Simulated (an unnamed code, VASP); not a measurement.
## One calculation of Hg, two programs

The input INCAR:

```
SYSTEM = Hg
  PREC = Accurate
  ENCUT = 520
  EDIFF = 1E-6
  ISMEAR = 0
  SIGMA = 0.05
  LREAL = .FALSE.
  LASPH = .TRUE.
  NELM = 150
  ALGO = Fast
  ISIF = 2
  LWAVE = .FALSE.
  LCHARG = .FALSE.
  MAGMOM = 0 0 0
  LORBIT = 11
  LSORBIT = .TRUE.
  GGA_COMPAT = .FALSE.
  LORBMOM = .TRUE.
  GGA = PE
  NBANDS = 23
```

The input KPOINTS:

```
regular mesh
0
G
  16 16 16
  0 0 0
```

POSCAR

```
Hg
1.0
   -1.9259018287      1.9259018287      1.9259018287
    1.9259018287     -1.9259018287      1.9259018287
    1.9259018287      1.9259018287     -1.9259018287
Hg
1
Direct
    0.0000000000      0.0000000000      0.0000000000
```

Input for the unnamed code:

```yaml
crystal:
  lattice:
    - [-1.9259018287, 1.9259018287, 1.9259018287]
    - [1.9259018287, -1.9259018287, 1.9259018287]
    - [1.9259018287, 1.9259018287, -1.9259018287]
  atoms:
    - { symbol: Hg, position: [0.0, 0.0, 0.0] }
basis:
  ecutwfc: 420
  ecutrho_ratio: 4
kpoints:
  mp_grid: { grid: [16, 16, 16] }
hamiltonian:
  xc: pbe
scf:
  occupations: { method: gaussian, width: 0.05 }
output:
  forces: true
  stress: true
  eigenvalues: true
  populations: true
magnetization:
  noncollinear: true
  spin_orbit: true
```

Alike in both runs: task single point; functional PBE; k mesh 16 × 16 × 16; occupations gaussian, width 0.05 eV; non-collinear spin, spin-orbit coupling.

|  | VASP | unnamed code |
| --- | --- | --- |
| version | VASP 6.6.1 | unnamed code |
| potentials or method | VASP PAW PBE potentials, release 64 (Hg) | plane waves, PAW |
| plane-wave cutoff (eV) | 520 | 420 |
| valence electrons in the cell | 12 | 20 |

```csv
,VASP,unnamed code,unnamed code less VASP
pressure (GPa),-0.3,-0.7,-0.35
```

VASP's potentials hold 12 valence electrons a cell and the unnamed code's 20, so a difference there can come from the potentials and not from the codes.
